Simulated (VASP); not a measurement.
Here is a VASP 6.6.1 calculation.

File INCAR:

```
PREC = Accurate
ENCUT = 520
EDIFF = 1E-6
ISMEAR = 1
SIGMA = 0.15
LREAL = False
LASPH = True
NELM = 60
ALGO = Normal
ISIF = 2
LWAVE = False
LCHARG = False
NBANDS = 38
```

KPOINTS

```
Automatic mesh
0
Gamma
  7 7 5
```

POSCAR

```
In3Pt2
1.0
    4.5722600000      0.0000000000      0.0000000000
   -2.2861300000      3.9596900000      0.0000000000
    0.0000000000      0.0000000000      5.5763800000
In Pt
3 2
Direct
    0.0000000000      0.0000000000      0.0000000000
    0.6666666667      0.3333333333      0.3496700000
    0.3333333333      0.6666666667      0.6503300000
    0.6666666667      0.3333333333      0.8371700000
    0.3333333333      0.6666666667      0.1807627808
```

Potentials or basis: VASP PAW LDA potentials, release 64 (In_d, Pt).

Run with:

```bash
$ cat potpaw_LDA.64/In_d/POTCAR potpaw_LDA.64/Pt/POTCAR > POTCAR
$ mpirun -np 1 vasp_std > vasp.out
```

(1) Predict the largest force.

(2) Predict the band gap on the k mesh.

Answers

(1) 0.808 eV/Å.

(2) zero (an odd number of electrons rules out a gap without spin polarisation).

Caveat: the cell stands under tension; spin-orbit coupling is left out, which moves the levels of the heavy elements.

Time and hardware: the LDA single point behind this (5 atoms in its input) took 1.8 min (wall time) on one MPI rank of Intel Xeon 8259CL. The host was shared with other jobs.
